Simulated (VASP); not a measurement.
The system is Nd2BeCl.

```
Nd Be Cl
1.0
     4.26001    0.00000    0.00000
     0.00000    4.26001    0.00000
     0.00000    0.00000    5.64612
Nd Be Cl
2 1 1
Cartesian
  0.0000 0.0000 1.2327
  0.0000 0.0000 4.4134
  2.1300 2.1300 0.0000
  2.1300 2.1300 2.8231
```

The cell was generated, and may not be a known phase.

```yaml
Program: VASP 6.6.1
Task: relaxation of cell and atoms
Functional: PBE
Potentials_or_basis: VASP PAW PBE potentials, release 64 (Nd_3, Be, Cl), 4f in core
Cutoff: 600 eV
k_mesh: 5 × 5 × 4
Occupations: gaussian, width 0.2 eV
Spin: no spin polarisation
```

At the start: pressure 1.8 GPa; volume 25.62 Å³/atom.

Problem. How do energy, volume and symmetry change on relaxing?

Solution. Over 15 steps the energy falls by 766.2 meV/atom and the volume is 23.42 Å³/atom (-8.6 %); space group P4/mmm (No. 123, to 0.1 Å) before and after.

Step by step:
| step | energy change (eV) | largest force (eV/Å) | pressure (GPa) | volume (Å³) |
| --- | --- | --- | --- | --- |
| 1 | 0.0000 | 4.6966 | 1.82 | 102.46 |
| 2 | -1.5405 | 2.1219 | -3.90 | 105.11 |
| 3 | -1.5327 | 1.7807 | -3.34 | 104.87 |
| 4 | -1.5403 | 2.0337 | -3.76 | 105.05 |
| 5 | -2.3588 | 1.1654 | -1.79 | 96.35 |
| 6 | -2.8079 | 0.6406 | 3.36 | 86.78 |
| 7 | -2.7820 | 0.3904 | 7.27 | 82.40 |
| 8 | -2.8218 | 0.5095 | 5.22 | 84.50 |
| 9 | -3.0181 | 0.3815 | 0.56 | 91.74 |
| 10 | -3.0182 | 0.3852 | 0.71 | 91.45 |
| 11 | -3.0473 | 0.3075 | -0.05 | 93.03 |
| 12 | -3.0534 | 0.2281 | -0.54 | 94.18 |
| 13 | -3.0613 | 0.0524 | 0.19 | 93.28 |
| 14 | -3.0613 | 0.0305 | 0.28 | 93.17 |
| 15 | -3.0650 | 0.0112 | 0.10 | 93.69 |

Final structure:
```
Nd Be Cl
1.0
     3.43520    0.00000    0.00000
     0.00000    3.43520    0.00000
     0.00000    0.00000    7.93902
Nd Be Cl
2 1 1
Direct
  0.00000 0.00000 0.22182
  0.00000 0.00000 0.77818
  0.50000 0.50000 0.00000
  0.50000 0.50000 0.50000
```

Caveat: a cell axis changed by over 15 % at a fixed basis, so the end point is rough; the run has no spin polarisation.

Cost: the PBE cell relaxation behind this (4 atoms in its input) needed 13 min on one MPI rank of AMD EPYC 7R43 (Zen 3). Command: `mpirun -np 1 vasp_std > vasp.out`. The host was shared, so the time is rough.
